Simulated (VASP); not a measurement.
# MgSe (v.bB) (F-43m) in VASP: a series of runs

The runs below take MgSe (v.bB) through single point, with PBEsol.

Program: VASP 6.6.1. These are calculated values, not measurements. Logs are shortened: lines on timing, memory, paths and dates and some standing lists are left out, and cuts for length are marked.

**1. The cell of the first run**

Symmetry: F-43m, No. 216, cubic system. The conventional cell has a = 5.937 Å, b = 5.937 Å, c = 5.937 Å, α = 90.00°, β = 90.00°, γ = 90.00°. Mg (site symmetry -43m) has 4 Se at 2.57 Å within 3.4 Å. Within 3.4 Å of Se (site symmetry -43m) lie 4 Mg at 2.57 Å.

**2. Single point, PBEsol**

The input, INCAR:

```
PREC = Accurate
ENCUT = 600
EDIFF = 1E-6
ISMEAR = 0
SIGMA = 0.02
LREAL = F
LASPH = T
NELM = 120
ALGO = Normal
ISIF = 2
LWAVE = F
LCHARG = F
GGA = PS
NBANDS = 11
GGA_COMPAT = F
```

The input, KPOINTS:

```
regular mesh
0
Gamma
  8 8 8
```

The input, POSCAR:

```
MgSe
1.0
    0.0000000000      2.9684320555      2.9684320555
    2.9684320555      0.0000000000      2.9684320555
    2.9684320555      2.9684320555      0.0000000000
Mg Se
1 1
Direct
    0.0000000000      0.0000000000      0.0000000000
    0.2500000000      0.2500000000      0.2500000000
```

Potentials or basis: VASP PAW PBE potentials, release 64 (Mg, Se).

Launch:

```
> cat potpaw_PBE.64/Mg/POTCAR potpaw_PBE.64/Se/POTCAR > POTCAR
> mpirun -np 1 vasp_std > vasp.out
```

OUTCAR:

```text
PREC = Accurate
   ENCUT = 600
   EDIFF = 1E-6
   ISMEAR = 0
   LREAL = F
   LASPH = T
   NELM = 120
   ISIF = 2
   GGA = PS

 ion  position               nearest neighbor table
   1  0.000  0.000  0.000-   2 2.57   2 2.57   2 2.57   2 2.57
   2  0.250  0.250  0.250-   1 2.57   1 2.57   1 2.57   1 2.57

  LATTYP: Found a face centered cubic cell.
 ALAT       =     5.9368641110

  Lattice vectors:

 A1 = (   0.0000000000,   2.9684320555,   2.9684320555)
 A2 = (   2.9684320555,   0.0000000000,   2.9684320555)
 A3 = (   2.9684320555,   2.9684320555,   0.0000000000)

Analysis of symmetry for initial positions (statically):
=====================================================================
 Subroutine PRICEL returns:
 Original cell was already a primitive cell.

 Routine SETGRP: Setting up the symmetry group for a
 face centered cubic supercell.

 Subroutine GETGRP returns: Found 24 space group operations
 (whereof 24 operations were pure point group operations)
 out of a pool of 48 trial point group operations.

The static configuration has the point symmetry T_d .

Analysis of symmetry for dynamics (positions and initial velocities):
=====================================================================
 Subroutine PRICEL returns:
 Original cell was already a primitive cell.

 Routine SETGRP: Setting up the symmetry group for a
 face centered cubic supercell.

 Subroutine GETGRP returns: Found 24 space group operations
 (whereof 24 operations were pure point group operations)
 out of a pool of 48 trial point group operations.

The dynamic configuration has the point symmetry T_d .

 Subroutine INISYM returns: Found 24 space group operations
 (whereof 24 operations are pure point group operations),
 and found     1 'primitive' translations

----------------------------------------------------------------------------------------

                                     Primitive cell

  volume of cell :      52.3132

  direct lattice vectors                    reciprocal lattice vectors
     0.000000000  2.968432056  2.968432056    -0.168439092  0.168439092  0.168439092
     2.968432056  0.000000000  2.968432056     0.168439092 -0.168439092  0.168439092
     2.968432056  2.968432056  0.000000000     0.168439092  0.168439092 -0.168439092

  length of vectors
     4.197996872  4.197996872  4.197996872     0.291745065  0.291745065  0.291745065

  position of ions in fractional coordinates (direct lattice)
     0.000000000  0.000000000  0.000000000
     0.250000000  0.250000000  0.250000000

  ion indices of the primitive-cell ions
   primitive index   ion index
                 1           1
                 2           2

----------------------------------------------------------------------------------------

 KPOINTS: regular mesh

Automatic generation of k-mesh.
 Grid dimensions read from file:
 generate k-points for:    8    8    8

 Generating k-lattice:

  Cartesian coordinates                     Fractional coordinates (reciprocal lattice)
    -0.021054886  0.021054886  0.021054886     0.125000000  0.000000000  0.000000000
     0.021054886 -0.021054886  0.021054886     0.000000000  0.125000000  0.000000000
     0.021054886  0.021054886 -0.021054886     0.000000000  0.000000000  0.125000000

  Length of vectors
     0.036468133  0.036468133  0.036468133

  Shift w.r.t. Gamma in fractional coordinates (k-lattice)
     0.000000000  0.000000000  0.000000000

 Subroutine IBZKPT returns following result:
 ===========================================

 Found     29 irreducible k-points:

 Following reciprocal coordinates:
            Coordinates               Weight
  0.000000  0.000000  0.000000      1.000000
  0.125000  0.000000  0.000000      8.000000
  0.250000  0.000000  0.000000      8.000000
  0.375000  0.000000  0.000000      8.000000
  0.500000  0.000000  0.000000      4.000000
  0.125000  0.125000  0.000000      6.000000
[... 16 lines left out ...]
  0.500000  0.250000  0.125000     48.000000
 -0.375000  0.250000  0.125000     24.000000
 [... further k-points ...]
   k-points           NKPTS =     29   k-points in BZ     NKDIM =     29   number of bands    NBANDS=     11
   number of dos      NEDOS =    301   number of ions     NIONS =      2
   total plane-waves  NPLWV =  46656
   dimension x,y,z NGX =    36 NGY =   36 NGZ =   36
   dimension x,y,z NGXF=    72 NGYF=   72 NGZF=   72
   ions per type =               1   1
   NGX,Y,Z   is equivalent  to a cutoff of  14.26, 14.26, 14.26 a.u.
   NGXF,Y,Z  is equivalent  to a cutoff of  28.51, 28.51, 28.51 a.u.
 SYSTEM =  unknown system
   PREC   = accura    normal or accurate (medium, high low for compatibility)
   ISTART =      0    job   : 0-new  1-cont  2-samecut
   ICHARG =      2    charge: 1-file 2-atom 10-const
   ISPIN  =      1    spin polarized calculation?
   LNONCOLLINEAR =      F non collinear calculations
   LSORBIT =      F    spin-orbit coupling
   LASPH  =      T    aspherical Exc in radial PAW
   ENCUT  =  600.0 eV  44.10 Ry    6.64 a.u.   8.38  8.38  8.38*2*pi/ulx,y,z
   NELM   =    120;   NELMIN=  2; NELMDL= -5     # of ELM steps
   EDIFF  = 0.1E-05   stopping-criterion for ELM
   LREAL  =      F    real-space projection
   EDIFFG = 0.1E-04   stopping-criterion for IOM
   NSW    =      0    number of steps for IOM
   IBRION =     -1    ionic relax: 0-MD 1-quasi-New 2-CG
   NFREE  =      0    steps in history (QN), initial steepest desc. (CG)
   ISIF   =      2    stress and relaxation
   ISYM   =      2    0-nonsym 1-usesym 2-fastsym
   POTIM  = 0.5000    time-step for ionic-motion
   TEBEG  =    0.0;   TEEND  =   0.0 temperature during run
   PSTRESS=    0.0 pullay stress
   NELECT =       8.0000    total number of electrons
   NUPDOWN=      -1.0000    fix difference up-down
   EMIN   =  10.00;   EMAX   =-10.00  energy-range for DOS
   EFERMI =   0.00;   METHOD = LEGACY
   ISMEAR =     0;   SIGMA  =   0.02  broadening in eV -4-tet -1-fermi 0-gaus
   EFERMI_NEDOS =   21; number of points for ismear=-14 and -15
   IALGO  =     38    algorithm
   IMIX   =      4    mixing-type and parameters
     AMIX     =   0.40;   BMIX     =  1.00
     AMIX_MAG =   1.60;   BMIX_MAG =  1.00
  volume/ion in A,a.u.               =      26.16       176.51
  Fermi-wavevector in a.u.,A,eV,Ry     =   0.875456  1.654372 10.427824  0.766423
  Thomas-Fermi vector in A             =   1.995129
   LORBIT       =      0    0 simple, 1 ext, 2 COOP (PROOUT), +10 PAW based schemes
   GGA     = PS    functional components
   LHFCALC =     F    Hartree Fock is set to
   AEXX    =    0.0000 exact exchange contribution
   IVDW    =     0    specifies the selected vdW correction
   LEPSILON=     F    determine dielectric tensor
   LRPA    =     F    only Hartree local field effects (RPA)
 non-spin polarized calculation
 Gauss-broadening in eV      SIGMA  =   0.02
  energy-cutoff  :      600.00
  volume of cell :       52.31
 maximum number of plane-waves:      1807
 NGX is ok and might be reduce to    36
   NGX = 17   NGY = 17   NGZ = 17

 number of electron       8.0000000 magnetization

 Free energy of the ion-electron system (eV)
  ---------------------------------------------------
  ext. energy  EPLUGINS =         0.00000000
  ---------------------------------------------------
  free energy    TOTEN  =        -8.00604603 eV

  energy without entropy =       -8.00604603  energy(sigma->0) =       -8.00604603

 E-fermi :   0.7133     XC(G=0):  -8.3733

 val. band max:        0.6099504307   @ k =   0.0000   0.0000   0.0000
 cond. band min:       3.1324201959   @ k =   0.0000   0.0000   0.0000
 fundamental gap:      2.5224697652
 Fermi energy:         0.7132784116

 k-point     1 :       0.0000    0.0000    0.0000
  band No.  band energies     occupation
      1     -11.0303      2.00000
      2       0.6100      2.00000
      3       0.6100      2.00000
      4       0.6100      2.00000
      5       3.1324      0.00000
      6       7.6793      0.00000
      7       7.6793      0.00000
      8       7.6793      0.00000
      9      10.8690      0.00000
     10      10.8690      0.00000
     11      12.1808      0.00000

 k-point     2 :       0.1250    0.0000    0.0000
  band No.  band energies     occupation
      1     -10.9562      2.00000
      2      -0.1859      2.00000
      3       0.5488      2.00000
      4       0.5488      2.00000
      5       3.8901      0.00000
      6       7.5071      0.00000
      7       7.8551      0.00000
      8       7.8551      0.00000
      9      10.3051      0.00000
     10      10.3051      0.00000
     11      12.1439      0.00000

 k-point     3 :       0.2500    0.0000    0.0000
  band No.  band energies     occupation
      1     -10.7660      2.00000
      2      -1.4040      2.00000
      3       0.4118      2.00000
      4       0.4118      2.00000
      5       4.6991      0.00000
      6       7.7041      0.00000
      7       7.9311      0.00000
      8       7.9311      0.00000
      9      10.2831      0.00000
     10      10.2831      0.00000
     11      11.3349      0.00000

 k-point     4 :       0.3750    0.0000    0.0000
  band No.  band energies     occupation
      1     -10.5562      2.00000
      2      -2.3149      2.00000
      3       0.2877      2.00000
      4       0.2877      2.00000
      5       4.8000      0.00000
      6       7.6271      0.00000
      7       7.6271      0.00000
      8       8.4127      0.00000
      9      11.3692      0.00000
     10      11.5390      0.00000
     11      11.5390      0.00000
[... 239 lines left out ...]
 k-point    22 :       0.3750    0.2500    0.1250
  band No.  band energies     occupation
      1     -10.6193      2.00000
      2      -1.6204      2.00000
      3      -0.3195      2.00000
      4       0.1836      2.00000
      5       5.6170      0.00000
      6       6.6409      0.00000
      7       7.4774      0.00000
      8       8.9723      0.00000
      9       9.6199      0.00000
     10      12.1805      0.00000
     11      13.7715      0.00000

 k-point    23 :       0.5000    0.2500    0.1250
  band No.  band energies     occupation
      1     -10.4458      2.00000
      2      -2.1100      2.00000
      3      -0.6937      2.00000
      4      -0.0084      2.00000
      5       5.8915      0.00000
      6       6.5792      0.00000
      7       7.7877      0.00000
      8       8.9196      0.00000
      9      10.6696      0.00000
     10      12.7554      0.00000
     11      13.6998      0.00000

 k-point    24 :      -0.3750    0.2500    0.1250
  band No.  band energies     occupation
      1     -10.3695      2.00000
      2      -2.3166      2.00000
      3      -0.8066      2.00000
      4      -0.1093      2.00000
      5       5.9561      0.00000
      6       6.3334      0.00000
      7       8.6522      0.00000
      8       8.8735      0.00000
      9      10.8105      0.00000
     10      12.4274      0.00000
     11      14.0034      0.00000

 [... further k-points ...]

------------------------ aborting loop because EDIFF is reached ----------------------------------------

  FORCE on cell =-STRESS in cart. coord.  units (eV):
  Direction    XX          YY          ZZ          XY          YZ          ZX
  --------------------------------------------------------------------------------------
  -------------------------------------------------------------------------------------
  Total        0.0009337      0.0009337      0.0009337     -0.0000000      0.0000000      0.0000000
  in kB        0.0285968      0.0285968      0.0285968     -0.0000000      0.0000000      0.0000000
  external PRESSURE =       0.0285968 kB  Pullay stress =       0.0000000 kB

 VOLUME and BASIS-vectors are now :
 -----------------------------------------------------------------------------
  energy-cutoff  :      600.00
  volume of cell :       52.31
      direct lattice vectors                 reciprocal lattice vectors
     0.000000000  2.968432056  2.968432056    -0.168439092  0.168439092  0.168439092
     2.968432056  0.000000000  2.968432056     0.168439092 -0.168439092  0.168439092
     2.968432056  2.968432056  0.000000000     0.168439092  0.168439092 -0.168439092

 POSITION                                       TOTAL-FORCE (eV/Angst)
 -----------------------------------------------------------------------------------
      0.00000      0.00000      0.00000        -0.000000     -0.000000     -0.000000
      1.48422      1.48422      1.48422         0.000000      0.000000      0.000000
 -----------------------------------------------------------------------------------
    total drift:                                0.000000      0.000000      0.000000

  FREE ENERGIE OF THE ION-ELECTRON SYSTEM (eV)
  ---------------------------------------------------
  free  energy   TOTEN  =        -8.0060460274 eV

  energy  without entropy=       -8.0060460274  energy(sigma->0) =       -8.00604603
```

Wall time 20 s (1 thread of Intel Xeon Platinum 8488C (Sapphire Rapids), shared host); peak memory 0.21 GiB.

What came out:

```
Free energy            : -8.0060 eV
Pressure               : 0.0 GPa
Band gap on the k mesh : 2.52 eV, direct
```

Levels at points of the mesh, in eV from the valence-band top:
```
           k point  band 1  band 2  band 3  band 4  band 5  band 6  band 7  band 8
(0.00, 0.00, 0.00)  -11.64    0.00    0.00    0.00    2.52    7.07    7.07    7.07
(0.50, 0.00, 0.00)  -11.07   -3.26   -0.37   -0.37    4.15    6.86    6.86    8.03
(0.50, 0.50, 0.00)  -10.89   -2.98   -1.13   -1.13    3.28    4.82   10.64   11.20
```

Caveat: the PAW data sets were made with another functional, which shifts forces and pressure a little. A hybrid or GW would open this gap; PBEsol tends to underestimate it.

[end of part 1 of 2]
